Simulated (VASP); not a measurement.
# Nb (I4/mmm) in VASP: notebook

Runs on Nb. Level: LDA. Tasks: single point.

Everything below comes from runs of VASP 6.6.1. Logs are shortened: lines on timing, memory, paths and dates and some standing lists are left out, and cuts for length are marked.

## 1. The cell of the first run

It takes space group I4/mmm (No. 139, tetragonal). The conventional cell has a = 3.513 Å, b = 3.513 Å, c = 2.986 Å, α = 90.00°, β = 90.00°, γ = 90.00°. Within 3.8 Å of Nb (site symmetry 4/mmm) lie 14 Nb at 2.90 to 3.51 Å.

## 2. Single point, LDA

The input, INCAR:

```
SYSTEM = Nb
ALGO = Fast
EDIFF = 1E-7
ENCUT = 520
ISIF = 2
ISMEAR = 0
LASPH = .TRUE.
LCHARG = .FALSE.
LREAL = .FALSE.
LWAVE = .FALSE.
NBANDS = 12
NELM = 100
PREC = Accurate
SIGMA = 0.15
```

The input, KPOINTS:

```
k-points
0
G
  22 22 22
  0 0 0
```

The input, POSCAR:

```
Nb
1.0
   -1.7565774241      1.7565774241      1.4930908105
    1.7565774241     -1.7565774241      1.4930908105
    1.7565774241      1.7565774241     -1.4930908105
Nb
1
Direct
    0.0000000000      0.0000000000      0.0000000000
```

Potentials or basis: VASP PAW LDA potentials, release 64 (Nb_sv).

Command:

```sh
$ cat potpaw_LDA.64/Nb_sv/POTCAR > POTCAR
$ mpirun -np 1 vasp_std > vasp.out
```

OUTCAR:

```text
SYSTEM = Nb
   EDIFF = 1E-7
   ENCUT = 520
   ISIF = 2
   ISMEAR = 0
   LASPH = .TRUE.
   LREAL = .FALSE.
   NELM = 100
   PREC = Accurate

 ion  position               nearest neighbor table
   1  0.000  0.000  0.000-

  LATTYP: Found a body centered tetragonal cell.
 ALAT       =     3.5131548482
 C/A-ratio  =     0.8500000000

  Lattice vectors:

 A1 = (  -1.7565774241,   1.7565774241,   1.4930908105)
 A2 = (   1.7565774241,  -1.7565774241,   1.4930908105)
 A3 = (   1.7565774241,   1.7565774241,  -1.4930908105)

Analysis of symmetry for initial positions (statically):
=====================================================================
 Subroutine PRICEL returns:
 Original cell was already a primitive cell.

 Routine SETGRP: Setting up the symmetry group for a
 body centered tetragonal supercell.

 Subroutine GETGRP returns: Found 16 space group operations
 (whereof 16 operations were pure point group operations)
 out of a pool of 16 trial point group operations.

The static configuration has the point symmetry D_4h.

Analysis of symmetry for dynamics (positions and initial velocities):
=====================================================================
 Subroutine PRICEL returns:
 Original cell was already a primitive cell.

 Routine SETGRP: Setting up the symmetry group for a
 body centered tetragonal supercell.

 Subroutine GETGRP returns: Found 16 space group operations
 (whereof 16 operations were pure point group operations)
 out of a pool of 16 trial point group operations.

The dynamic configuration has the point symmetry D_4h.

 Subroutine INISYM returns: Found 16 space group operations
 (whereof 16 operations are pure point group operations),
 and found     1 'primitive' translations

----------------------------------------------------------------------------------------

                                     Primitive cell

  volume of cell :      18.4281

  direct lattice vectors                    reciprocal lattice vectors
    -1.756577424  1.756577424  1.493090811     0.000000000  0.284644442  0.334875814
     1.756577424 -1.756577424  1.493090811     0.284644442  0.000000000  0.334875814
     1.756577424  1.756577424 -1.493090811     0.284644442  0.284644442  0.000000000

  length of vectors
     2.898352750  2.898352750  2.898352750     0.439504572  0.439504572  0.402548030

  position of ions in fractional coordinates (direct lattice)
     0.000000000  0.000000000  0.000000000

  ion indices of the primitive-cell ions
   primitive index   ion index
                 1           1

----------------------------------------------------------------------------------------

 KPOINTS: k-points

Automatic generation of k-mesh.
 Grid dimensions read from file:
 generate k-points for:   22   22   22

 Generating k-lattice:

  Cartesian coordinates                     Fractional coordinates (reciprocal lattice)
     0.000000000  0.012938384  0.015221628     0.045454545  0.000000000  0.000000000
     0.012938384  0.000000000  0.015221628     0.000000000  0.045454545  0.000000000
     0.012938384  0.012938384  0.000000000     0.000000000  0.000000000  0.045454545

  Length of vectors
     0.019977481  0.019977481  0.018297638

  Shift w.r.t. Gamma in fractional coordinates (k-lattice)
     0.000000000  0.000000000  0.000000000

 Subroutine IBZKPT returns following result:
 ===========================================

 Found    834 irreducible k-points:

 Following reciprocal coordinates:
            Coordinates               Weight
  0.000000  0.000000  0.000000      1.000000
  0.045455 -0.000000  0.000000      8.000000
  0.090909 -0.000000  0.000000      8.000000
  0.136364  0.000000  0.000000      8.000000
  0.181818 -0.000000  0.000000      8.000000
  0.227273  0.000000  0.000000      8.000000
[... 16 lines left out ...]
  0.500000  0.045455  0.000000     16.000000
 -0.454545  0.045455  0.000000     16.000000
 [... further k-points ...]
   k-points           NKPTS =    834   k-points in BZ     NKDIM =    834   number of bands    NBANDS=     12
   number of dos      NEDOS =    301   number of ions     NIONS =      1
   total plane-waves  NPLWV =  13824
   dimension x,y,z NGX =    24 NGY =   24 NGZ =   24
   dimension x,y,z NGXF=    48 NGYF=   48 NGZF=   48
   ions per type =               1
   NGX,Y,Z   is equivalent  to a cutoff of  13.77, 13.77, 13.77 a.u.
   NGXF,Y,Z  is equivalent  to a cutoff of  27.53, 27.53, 27.53 a.u.
 SYSTEM =  Nb
   PREC   = accura    normal or accurate (medium, high low for compatibility)
   ISTART =      0    job   : 0-new  1-cont  2-samecut
   ICHARG =      2    charge: 1-file 2-atom 10-const
   ISPIN  =      1    spin polarized calculation?
   LNONCOLLINEAR =      F non collinear calculations
   LSORBIT =      F    spin-orbit coupling
   LASPH  =      T    aspherical Exc in radial PAW
   ENCUT  =  520.0 eV  38.22 Ry    6.18 a.u.   5.39  5.39  5.39*2*pi/ulx,y,z
   NELM   =    100;   NELMIN=  2; NELMDL= -5     # of ELM steps
   EDIFF  = 0.1E-06   stopping-criterion for ELM
   LREAL  =      F    real-space projection
   EDIFFG = 0.1E-05   stopping-criterion for IOM
   NSW    =      0    number of steps for IOM
   IBRION =     -1    ionic relax: 0-MD 1-quasi-New 2-CG
   NFREE  =      0    steps in history (QN), initial steepest desc. (CG)
   ISIF   =      2    stress and relaxation
   ISYM   =      2    0-nonsym 1-usesym 2-fastsym
   POTIM  = 0.5000    time-step for ionic-motion
   TEBEG  =    0.0;   TEEND  =   0.0 temperature during run
   PSTRESS=    0.0 pullay stress
   NELECT =      13.0000    total number of electrons
   NUPDOWN=      -1.0000    fix difference up-down
   EMIN   =  10.00;   EMAX   =-10.00  energy-range for DOS
   EFERMI =   0.00;   METHOD = LEGACY
   ISMEAR =     0;   SIGMA  =   0.15  broadening in eV -4-tet -1-fermi 0-gaus
   EFERMI_NEDOS =   21; number of points for ismear=-14 and -15
   IALGO  =     68    algorithm
   IMIX   =      4    mixing-type and parameters
     AMIX     =   0.40;   BMIX     =  1.00
     AMIX_MAG =   1.60;   BMIX_MAG =  1.00
  volume/ion in A,a.u.               =      18.43       124.36
  Fermi-wavevector in a.u.,A,eV,Ry     =   1.457345  2.753983 28.896790  2.123854
  Thomas-Fermi vector in A             =   2.574157
   LORBIT       =      0    0 simple, 1 ext, 2 COOP (PROOUT), +10 PAW based schemes
   GGA     = CA    functional components
   LHFCALC =     F    Hartree Fock is set to
   AEXX    =    0.0000 exact exchange contribution
   IVDW    =     0    specifies the selected vdW correction
   LEPSILON=     F    determine dielectric tensor
   LRPA    =     F    only Hartree local field effects (RPA)
 non-spin polarized calculation
 RMM-DIIS sequential band-by-band and
 Gauss-broadening in eV      SIGMA  =   0.15
  energy-cutoff  :      520.00
  volume of cell :       18.43
 maximum number of plane-waves:       529
 NGX is ok and might be reduce to    24

 number of electron      12.9999999 magnetization

 Free energy of the ion-electron system (eV)
  ---------------------------------------------------
  ext. energy  EPLUGINS =         0.00000000
  ---------------------------------------------------
  free energy    TOTEN  =       -11.11867514 eV

  energy without entropy =      -11.10284415  energy(sigma->0) =      -11.11075965

 E-fermi :  10.8330     XC(G=0): -12.5936

 val. band max:       10.8289778172   @ k =  -0.1364  -0.4091   0.1364
 cond. band min:      10.8331143569   @ k =  -0.3182   0.4545   0.1818
 fundamental gap:      0.0041365396
 Fermi energy:        10.8329555937

 k-point     1 :       0.0000    0.0000    0.0000
  band No.  band energies     occupation
      1     -43.4418      2.00000
      2     -18.9616      2.00000
      3     -18.9616      2.00000
      4     -18.8675      2.00000
      5       4.8001      2.00000
      6       9.9407      2.00000
      7      11.8787      0.00000
      8      11.8787      0.00000
      9      12.3421      0.00000
     10      14.8163      0.00000
     11      24.1323      0.00000
     12      24.1323      0.00000

 k-point     2 :       0.0455   -0.0000    0.0000
  band No.  band energies     occupation
      1     -43.4367      2.00000
      2     -18.9752      2.00000
      3     -18.9702      2.00000
      4     -18.8858      2.00000
      5       4.8905      2.00000
      6       9.9701      2.00000
      7      11.8337      0.00000
      8      11.8558      0.00000
      9      12.3693      0.00000
     10      14.7407      0.00000
     11      24.3050      0.00000
     12      24.3090      0.00000

 k-point     3 :       0.0909   -0.0000    0.0000
  band No.  band energies     occupation
      1     -43.4218      2.00000
      2     -19.0345      2.00000
      3     -18.9953      2.00000
      4     -18.9191      2.00000
      5       5.1541      2.00000
      6      10.0276      2.00000
      7      11.6690      0.00000
      8      11.8298      0.00000
      9      12.4876      0.00000
     10      14.5505      0.00000
     11      24.7853      0.00000
     12      24.8074      0.00000

 k-point     4 :       0.1364    0.0000    0.0000
  band No.  band energies     occupation
      1     -43.3982      2.00000
      2     -19.1546      2.00000
      3     -19.0347      2.00000
      4     -18.9433      2.00000
      5       5.5663      2.00000
      6      10.0271      2.00000
      7      11.3896      0.00000
      8      11.9168      0.00000
      9      12.7211      0.00000
     10      14.3218      0.00000
     11      25.3864      0.00000
     12      25.6000      0.00000

 k-point     5 :       0.1818   -0.0000    0.0000
  band No.  band energies     occupation
      1     -43.3678      2.00000
      2     -19.3161      2.00000
      3     -19.0849      2.00000
      4     -18.9639      2.00000
      5       6.0788      2.00000
      6       9.8952      2.00000
      7      11.0724      0.02396
      8      12.2234      0.00000
      9      13.0563      0.00000
     10      14.1148      0.00000
     11      25.6205      0.00000
     12      26.6327      0.00000
[... 228 lines left out ...]
      1     -43.1938      2.00000
      2     -20.1777      2.00000
      3     -19.3576      2.00000
      4     -19.0707      2.00000
      5       7.1162      2.00000
      6       8.6342      2.00000
      7      12.6241      0.00000
      8      13.7737      0.00000
      9      15.8123      0.00000
     10      16.2843      0.00000
     11      22.3626      0.00000
     12      23.5633      0.00000

 k-point    22 :       0.4545    0.0455    0.0000
  band No.  band energies     occupation
      1     -43.1845      2.00000
      2     -20.2201      2.00000
      3     -19.3754      2.00000
      4     -19.0738      2.00000
      5       7.0575      2.00000
      6       8.5692      2.00000
      7      13.0194      0.00000
      8      13.7937      0.00000
      9      15.9389      0.00000
     10      16.7373      0.00000
     11      22.2957      0.00000
     12      22.8394      0.00000

 k-point    23 :       0.5000    0.0455    0.0000
  band No.  band energies     occupation
      1     -43.1857      2.00000
      2     -20.2139      2.00000
      3     -19.3768      2.00000
      4     -19.0711      2.00000
      5       7.0601      2.00000
      6       8.5788      2.00000
      7      13.1178      0.00000
      8      13.6952      0.00000
      9      15.8049      0.00000
     10      16.7728      0.00000
     11      22.1908      0.00000
     12      23.0969      0.00000

 k-point    24 :      -0.4545    0.0455    0.0000
  band No.  band energies     occupation
      1     -43.1973      2.00000
      2     -20.1595      2.00000
      3     -19.3619      2.00000
      4     -19.0630      2.00000
      5       7.1230      2.00000
      6       8.6616      2.00000
      7      12.7272      0.00000
      8      13.6920      0.00000
      9      15.4490      0.00000
     10      16.3829      0.00000
     11      22.2437      0.00000
     12      23.9743      0.00000

 [... further k-points ...]

------------------------ aborting loop because EDIFF is reached ----------------------------------------

  FORCE on cell =-STRESS in cart. coord.  units (eV):
  Direction    XX          YY          ZZ          XY          YZ          ZX
  --------------------------------------------------------------------------------------
  -------------------------------------------------------------------------------------
  Total       -1.7538394     -1.7538394      0.0077213      0.0000000     -0.0000000      0.0000000
  in kB     -152.4823545   -152.4823545      0.6713024      0.0000000     -0.0000000      0.0000000
  external PRESSURE =    -101.4311356 kB  Pullay stress =       0.0000000 kB

 VOLUME and BASIS-vectors are now :
 -----------------------------------------------------------------------------
  energy-cutoff  :      520.00
  volume of cell :       18.43
      direct lattice vectors                 reciprocal lattice vectors
    -1.756577424  1.756577424  1.493090811     0.000000000  0.284644442  0.334875814
     1.756577424 -1.756577424  1.493090811     0.284644442  0.000000000  0.334875814
     1.756577424  1.756577424 -1.493090811     0.284644442  0.284644442  0.000000000

 POSITION                                       TOTAL-FORCE (eV/Angst)
 -----------------------------------------------------------------------------------
      0.00000      0.00000      0.00000        -0.000000      0.000000      0.000000
 -----------------------------------------------------------------------------------
    total drift:                                0.000000      0.000000      0.000000

  FREE ENERGIE OF THE ION-ELECTRON SYSTEM (eV)
  ---------------------------------------------------
  free  energy   TOTEN  =       -11.1186751442 eV

  energy  without entropy=      -11.1028441515  energy(sigma->0) =      -11.11075965
```

Run time: 2.7 min. Hardware: 1 thread of Intel Xeon 6975P-C (Granite Rapids), shared host; peak memory 0.28 GiB.

What came out:

- Free energy: -11.1187 eV
- Pressure: -10.1 GPa
- Band gap on the k mesh: zero (an odd number of electrons rules out a gap without spin polarisation)

Stress tensor (GPa, compression positive):
```
-15.25   0.00   0.00
  0.00 -15.25   0.00
  0.00   0.00   0.07
```

Caveat: the stress differs along the axes, from -15 to 0 GPa.

[end of part 1 of 2]
